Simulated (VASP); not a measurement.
# GeSeO in VASP: a series of runs

GeSeO is run at these levels: PBE, PBE0; tasks: single point.

All numbers are computed with VASP 6.6.1; they aren't measurements. Logs are shortened: lines on timing, memory, paths and dates and some standing lists are left out, and cuts for length are marked.

### Step 1. The cell of the first run

The cell holds a slab with vacuum, 3 atoms: a = 3.247 Å, b = 3.247 Å, c = 28.841 Å, α = 90.00°, β = 90.00°, γ = 120.00°.

### Step 2. Single point, PBE, non-collinear spin, zero start, spin-orbit coupling

Input file INCAR:

```
PREC = Accurate
ENCUT = 520
EDIFF = 1E-7
ISMEAR = -1
SIGMA = 0.02
LREAL = False
LASPH = True
NELM = 150
ALGO = Normal
ISIF = 2
LWAVE = False
LCHARG = False
LNONCOLLINEAR = True
MAGMOM = 0 0 0 0 0 0 0 0 0
LORBIT = 11
LSORBIT = True
GGA_COMPAT = False
LORBMOM = True
LDIPOL = True
IDIPOL = 3
DIPOL = 0.5 0.5 0.312
GGA = PE
NBANDS = 39
```

Input file KPOINTS:

```
regular mesh
0
Gamma
  12 12 1
```

Input file POSCAR:

```
GeSeO
1.0
    3.2470623631      0.0000000000      0.0000000000
   -1.6235311816      2.8120384941      0.0000000000
    0.0000000000      0.0000000000     28.8412363048
Ge O Se
1 1 1
Direct
    0.0000000000      0.0000000000      0.3205328989
    0.3333333333      0.6666666667      0.3506166860
    0.6666666667      0.3333333333      0.2650100067
```

Potentials or basis: VASP PAW PBE potentials, release 64 (Ge_d, O, Se).

On the command line:

```
$ cat potpaw_PBE.64/Ge_d/POTCAR potpaw_PBE.64/O/POTCAR potpaw_PBE.64/Se/POTCAR > POTCAR
$ mpirun -np 1 vasp_ncl > vasp.out
```

OUTCAR:

```text
PREC = Accurate
   ENCUT = 520
   EDIFF = 1E-7
   ISMEAR = -1
   LREAL = False
   LASPH = True
   NELM = 150
   ISIF = 2
   LNONCOLLINEAR = True
   LORBIT = 11
   LSORBIT = True
   GGA = PE

 ion  position               nearest neighbor table
   1  0.000  0.000  0.321-   2 2.07   2 2.07   2 2.07   3 2.47   3 2.47   3 2.47
   2  0.333  0.667  0.351-   1 2.07   1 2.07   1 2.07
   3  0.667  0.333  0.265-   1 2.47   1 2.47   1 2.47

  LATTYP: Found a hexagonal cell.
 ALAT       =     3.2470623631
 C/A-ratio  =     8.8822551216

  Lattice vectors:

 A1 = (   3.2470623631,   0.0000000000,   0.0000000000)
 A2 = (  -1.6235311816,   2.8120384941,   0.0000000000)
 A3 = (   0.0000000000,   0.0000000000,  28.8412363048)

Analysis of symmetry for initial positions (statically):
=====================================================================
 Subroutine PRICEL returns:
 Original cell was already a primitive cell.

 Routine SETGRP: Setting up the symmetry group for a
 hexagonal supercell.

 Subroutine GETGRP returns: Found  6 space group operations
 (whereof  6 operations were pure point group operations)
 out of a pool of 24 trial point group operations.

The static configuration has the point symmetry C_3v.

Analysis of symmetry for dynamics (positions and initial velocities):
=====================================================================
 Subroutine PRICEL returns:
 Original cell was already a primitive cell.

 Routine SETGRP: Setting up the symmetry group for a
 hexagonal supercell.

 Subroutine GETGRP returns: Found  6 space group operations
 (whereof  6 operations were pure point group operations)
 out of a pool of 24 trial point group operations.

The dynamic configuration has the point symmetry C_3v.

Analysis of structural, dynamic, and magnetic symmetry:
=====================================================================
 Subroutine PRICEL returns:
 Original cell was already a primitive cell.

 Routine SETGRP: Setting up the symmetry group for a
 hexagonal supercell.

 Subroutine GETGRP returns: Found  6 space group operations
 (whereof  6 operations were pure point group operations)
 out of a pool of 24 trial point group operations.

The overall configuration has the point symmetry C_3v.

 Subroutine INISYM returns: Found  6 space group operations
 (whereof  6 operations are pure point group operations),
 and found     1 'primitive' translations

----------------------------------------------------------------------------------------

                                     Primitive cell

  volume of cell :     263.3454

  direct lattice vectors                    reciprocal lattice vectors
     3.247062363  0.000000000  0.000000000     0.307970679  0.177806954  0.000000000
    -1.623531182  2.812038494  0.000000000     0.000000000  0.355613909  0.000000000
     0.000000000  0.000000000 28.841236305     0.000000000  0.000000000  0.034672577

  length of vectors
     3.247062363  3.247062363 28.841236305     0.355613909  0.355613909  0.034672577

  position of ions in fractional coordinates (direct lattice)
     0.000000000  0.000000000  0.320532899
     0.333333333  0.666666667  0.350616686
     0.666666667  0.333333333  0.265010007

  ion indices of the primitive-cell ions
   primitive index   ion index
                 1           1
                 2           2
                 3           3

----------------------------------------------------------------------------------------

 KPOINTS: regular mesh

Automatic generation of k-mesh.
 Grid dimensions read from file:
 generate k-points for:   12   12    1

 Generating k-lattice:

  Cartesian coordinates                     Fractional coordinates (reciprocal lattice)
     0.025664223  0.014817246  0.000000000     0.083333333  0.000000000  0.000000000
     0.000000000  0.029634492  0.000000000     0.000000000  0.083333333  0.000000000
     0.000000000  0.000000000  0.034672577     0.000000000  0.000000000  1.000000000

  Length of vectors
     0.029634492  0.029634492  0.034672577

  Shift w.r.t. Gamma in fractional coordinates (k-lattice)
     0.000000000  0.000000000  0.000000000

 Subroutine IBZKPT returns following result:
 ===========================================

 Found     31 irreducible k-points:

 Following reciprocal coordinates:
            Coordinates               Weight
  0.000000  0.000000  0.000000      1.000000
  0.083333  0.000000  0.000000      3.000000
 -0.083333 -0.000000  0.000000      3.000000
  0.166667  0.000000  0.000000      3.000000
 -0.166667 -0.000000  0.000000      3.000000
  0.250000  0.000000  0.000000      3.000000
[... 46 lines left out ...]
   TEBEG  =    0.0;   TEEND  =   0.0 temperature during run
   PSTRESS=    0.0 pullay stress
   NELECT =      26.0000    total number of electrons
   NUPDOWN=      -1.0000    fix difference up-down
   EMIN   =  10.00;   EMAX   =-10.00  energy-range for DOS
   EFERMI =   0.00;   METHOD = LEGACY
   ISMEAR =    -1;   SIGMA  =   0.02  broadening in eV -4-tet -1-fermi 0-gaus
   EFERMI_NEDOS =   21; number of points for ismear=-14 and -15
   IALGO  =     38    algorithm
   IMIX   =      4    mixing-type and parameters
     AMIX     =   0.40;   BMIX     =  1.00
     AMIX_MAG =   1.60;   BMIX_MAG =  1.00
  volume/ion in A,a.u.               =      87.78       592.38
  Fermi-wavevector in a.u.,A,eV,Ry     =   0.756642  1.429847  7.789441  0.572508
  Thomas-Fermi vector in A             =   1.854809
   LORBIT       =     11    0 simple, 1 ext, 2 COOP (PROOUT), +10 PAW based schemes
   GGA     = PE    functional components
   LHFCALC =     F    Hartree Fock is set to
   AEXX    =    0.0000 exact exchange contribution
   IVDW    =     0    specifies the selected vdW correction
   LEPSILON=     F    determine dielectric tensor
   LRPA    =     F    only Hartree local field effects (RPA)
  energy-cutoff  :      520.00
  volume of cell :      263.35
 maximum number of plane-waves:     14388
   NGX = 13   NGY = 13   NGZ =107

 number of electron      26.0000009 magnetization       0.0000000      0.0000000      0.0000000

 number of electron      26.0000009 magnetization       0.0000000      0.0000000     -0.0000000

 dipolmoment           0.000000      0.000000      0.049370 electrons x Angstroem

 Free energy of the ion-electron system (eV)
  ---------------------------------------------------
  ext. energy  EPLUGINS =         0.00000000
  ---------------------------------------------------
  free energy    TOTEN  =       -14.19805498 eV

  energy without entropy =      -14.19723647  energy(sigma->0) =      -14.19764572

 E-fermi :  -3.3082     XC(G=0):  -2.2781

 val. band max:       -3.3992868637   @ k =   0.1667   0.0000   0.0000
 cond. band min:      -3.2870297610   @ k =  -0.0833  -0.0000   0.0000
 fundamental gap:      0.1122571027
 Fermi energy:        -3.3081796709

 k-point     1 :       0.0000    0.0000    0.0000
  band No.  band energies     occupation
      1     -29.3866      1.00000
      2     -29.3866      1.00000
      3     -29.3833      1.00000
      4     -29.3833      1.00000
      5     -28.8200      1.00000
      6     -28.8200      1.00000
[... 973 lines left out ...]
     37       4.2665      0.00000
     38       4.2835      0.00000

 [... further k-points ...]

 [bands above 38 left out]

------------------------ aborting loop because EDIFF is reached ----------------------------------------

 vacuum level on the upper side and lower side of the slab       (xc-potential included)         0.480        -0.480

  FORCE on cell =-STRESS in cart. coord.  units (eV):
  Direction    XX          YY          ZZ          XY          YZ          ZX
  --------------------------------------------------------------------------------------
  -------------------------------------------------------------------------------------
  Total        1.2507462      1.2507462      1.2174413     -0.0000000      0.0000000      0.0000000
  in kB        7.6094632      7.6094632      7.4068379     -0.0000000      0.0000000      0.0000000
  external PRESSURE =       7.5419214 kB  Pullay stress =       0.0000000 kB

 VOLUME and BASIS-vectors are now :
 -----------------------------------------------------------------------------
  energy-cutoff  :      520.00
  volume of cell :      263.35
      direct lattice vectors                 reciprocal lattice vectors
     3.247062363  0.000000000  0.000000000     0.307970679  0.177806954  0.000000000
    -1.623531182  2.812038494  0.000000000     0.000000000  0.355613909  0.000000000
     0.000000000  0.000000000 28.841236305     0.000000000  0.000000000  0.034672577

 POSITION                                       TOTAL-FORCE (eV/Angst)
 -----------------------------------------------------------------------------------
      0.00000      0.00000      9.24457        -0.000000     -0.000000      0.191001
     -0.00000      1.87469     10.11222         0.000000      0.000000      0.382222
      1.62353      0.93735      7.64322        -0.000000     -0.000000     -0.573224
 -----------------------------------------------------------------------------------
    total drift:                               -0.000000      0.000000      0.000437

  FREE ENERGIE OF THE ION-ELECTRON SYSTEM (eV)
  ---------------------------------------------------
  free  energy   TOTEN  =       -14.1980549759 eV

  energy  without entropy=      -14.1972364714  energy(sigma->0) =      -14.19764572

 vacuum level on the upper side and lower side of the slab         2.413         1.434

 orbital moment (x)

 # of ion     p       d       tot
 ----------------------------------------
  1         0.000  -0.000  -0.000
  2         0.000   0.000   0.000
  3         0.000  -0.000  -0.000
 ----------------------------------------
            0.000  -0.000  -0.000

 orbital moment (y)

 # of ion     p       d       tot
 ----------------------------------------
  1         0.000  -0.000  -0.000
  2        -0.000   0.000  -0.000
  3         0.000   0.000   0.000
 ----------------------------------------
            0.000  -0.000   0.000

 orbital moment (z)

 # of ion     p       d       tot
 ----------------------------------------
  1         0.000  -0.000  -0.000
  2         0.000   0.000   0.000
  3         0.000  -0.000  -0.000
 ----------------------------------------
            0.000  -0.000   0.000

 Spin-Orbit-Coupling matrix elements

 Ion:    1  E_soc:     -0.0164114
 l=   1
     0.0000000    -0.0018985    -0.0017576
    -0.0018985     0.0000000    -0.0018985
    -0.0017576    -0.0018985     0.0000000
 l=   2
     0.0000000    -0.0001765     0.0000000    -0.0001765    -0.0007034
    -0.0001765     0.0000000    -0.0005346    -0.0001725    -0.0001765
     0.0000000    -0.0005346     0.0000000    -0.0005346     0.0000000
    -0.0001765    -0.0001725    -0.0005346     0.0000000    -0.0001765
    -0.0007034    -0.0001765     0.0000000    -0.0001765     0.0000000
 l=   3
     0.0000000     0.0000000     0.0000000     0.0000000     0.0000000     0.0000000     0.0000000
     0.0000000     0.0000000     0.0000000     0.0000000     0.0000000     0.0000000     0.0000000
     0.0000000     0.0000000     0.0000000     0.0000000     0.0000000     0.0000000     0.0000000
     0.0000000     0.0000000     0.0000000     0.0000000     0.0000000     0.0000000     0.0000000
[... 29 lines left out ...]
 l=   2
     0.0000000    -0.0000020     0.0000000    -0.0000020    -0.0000074
    -0.0000020     0.0000000     0.0000090     0.0000050    -0.0000020
     0.0000000     0.0000090     0.0000000     0.0000090     0.0000000
    -0.0000020     0.0000050     0.0000090     0.0000000    -0.0000020
    -0.0000074    -0.0000020     0.0000000    -0.0000020     0.0000000
 l=   3
     0.0000000     0.0000000     0.0000000     0.0000000     0.0000000     0.0000000     0.0000000
     0.0000000     0.0000000     0.0000000     0.0000000     0.0000000     0.0000000     0.0000000
     0.0000000     0.0000000     0.0000000     0.0000000     0.0000000     0.0000000     0.0000000
     0.0000000     0.0000000     0.0000000     0.0000000     0.0000000     0.0000000     0.0000000
     0.0000000     0.0000000     0.0000000     0.0000000     0.0000000     0.0000000     0.0000000
     0.0000000     0.0000000     0.0000000     0.0000000     0.0000000     0.0000000     0.0000000
     0.0000000     0.0000000     0.0000000     0.0000000     0.0000000     0.0000000     0.0000000

 total charge

# of ion       s       p       d       tot
------------------------------------------
    1        1.032   0.990  10.201  12.222
    2        1.585   3.336   0.000   4.921
    3        1.494   2.359   0.053   3.907
--------------------------------------------------
tot          4.111   6.685  10.254  21.050

 magnetization (x)

# of ion       s       p       d       tot
------------------------------------------
    1       -0.000   0.000   0.000  -0.000
    2       -0.000   0.000   0.000  -0.000
    3        0.000  -0.000  -0.000  -0.000
--------------------------------------------------
tot         -0.000  -0.000  -0.000  -0.000

 magnetization (y)

# of ion       s       p       d       tot
------------------------------------------
    1        0.000   0.000   0.000   0.000
    2        0.000   0.000   0.000   0.000
    3        0.000   0.000   0.000   0.000
--------------------------------------------------
tot          0.000   0.000   0.000   0.000

 magnetization (z)

# of ion       s       p       d       tot
------------------------------------------
    1        0.000   0.000  -0.000   0.000
    2       -0.000   0.000   0.000   0.000
    3        0.000  -0.000   0.000  -0.000
--------------------------------------------------
tot         -0.000  -0.000  -0.000  -0.000
```

Run time: 24 min. Hardware: 1 thread of Intel Xeon 8259CL, shared host; peak memory 1.1 GiB.

What came out:

- Free energy: -14.1981 eV
- Largest force: 0.573 eV/Å
- Net moment: 0.00 μB per cell
- Valence electrons inside the program's atomic spheres: Ge 12.22; O 4.92; Se 3.91

Forces on the atoms (eV/Å):
```
Ge   0.000  0.000  0.191
O    0.000  0.000  0.382
Se   0.000  0.000 -0.573
```

Moments on the atoms (μB; x, y, z):
```
Ge  0.00 0.00 0.00
O   0.00 0.00 0.00
Se  0.00 0.00 0.00
```

### Step 3. Single point, PBE0

POSCAR is that of step 2.

Input file INCAR.step1:

```
SYSTEM = GeSeO
PREC = Accurate
ENCUT = 520
EDIFF = 1E-5
ISMEAR = -1
SIGMA = 0.02
LREAL = .False.
LASPH = .True.
NELM = 60
ALGO = Normal
ISIF = 2
LWAVE = .True.
LCHARG = .False.
LDIPOL = .True.
IDIPOL = 3
DIPOL = 0.5 0.5 0.312
NBANDS = 20
GGA = PE
```

Input file INCAR.step2:

```
SYSTEM = GeSeO
PREC = Accurate
ENCUT = 520
EDIFF = 1E-6
ISMEAR = -1
SIGMA = 0.02
LREAL = .False.
LASPH = .True.
NELM = 60
ALGO = Normal
ISIF = 2
LWAVE = .False.
LCHARG = .False.
LDIPOL = .True.
IDIPOL = 3
DIPOL = 0.5 0.5 0.312
GGA = PE
LHFCALC = .True.
AEXX = 0.25
PRECFOCK = Normal
NBANDS = 20
ISTART = 1
```

Input file KPOINTS:

```
Automatic mesh
0
Gamma
  6 6 1
  0 0 0
```

Potentials or basis: VASP PAW PBE potentials, release 64 (Ge_d, O, Se).

On the command line:

```
$ cat potpaw_PBE.64/Ge_d/POTCAR potpaw_PBE.64/O/POTCAR potpaw_PBE.64/Se/POTCAR > POTCAR
$ cp INCAR.step1 INCAR
$ mpirun -np 1 vasp_std > vasp.out
$ cp INCAR.step2 INCAR
$ mpirun -np 1 vasp_std > vasp.out
```

Run time: 42 min. Hardware: 1 thread of Intel Xeon Platinum 8259CL at 2.50GHz (Skylake/Cascade Lake), shared host; peak memory 0.43 GiB.

Results (log left out):

| Item | Value |
| --- | --- |
| Free energy | -19.3915 eV |
| Largest force | 0.227 eV/Å |
| Band gap on the k mesh | zero (bands 13 and 14 overlap by 0.11 eV) |

Forces in eV/Å, atoms in the order of the input:
```
Ge   0.000  0.000 -0.074
O    0.000  0.000 -0.153
Se   0.000  0.000  0.227
```

Levels at points of the mesh, in eV from the Fermi level:
| k point | band 11 | band 12 | band 13 | band 14 | band 15 | band 16 |
| --- | --- | --- | --- | --- | --- | --- |
| (0.00, 0.00, 0.00) | -4.45 | -0.84 | 0.13 | 0.13 | 4.39 | 4.89 |
| (0.50, 0.00, 0.00) | -5.59 | -3.60 | -2.18 | 0.01 | 4.89 | 6.21 |

Caveat: the k points lie up to 0.37 Å⁻¹ apart; the PAW data sets were made with another functional, which shifts forces and pressure a little.

The gap in the log of VASP goes by the Fermi energy; the results here count the filled bands.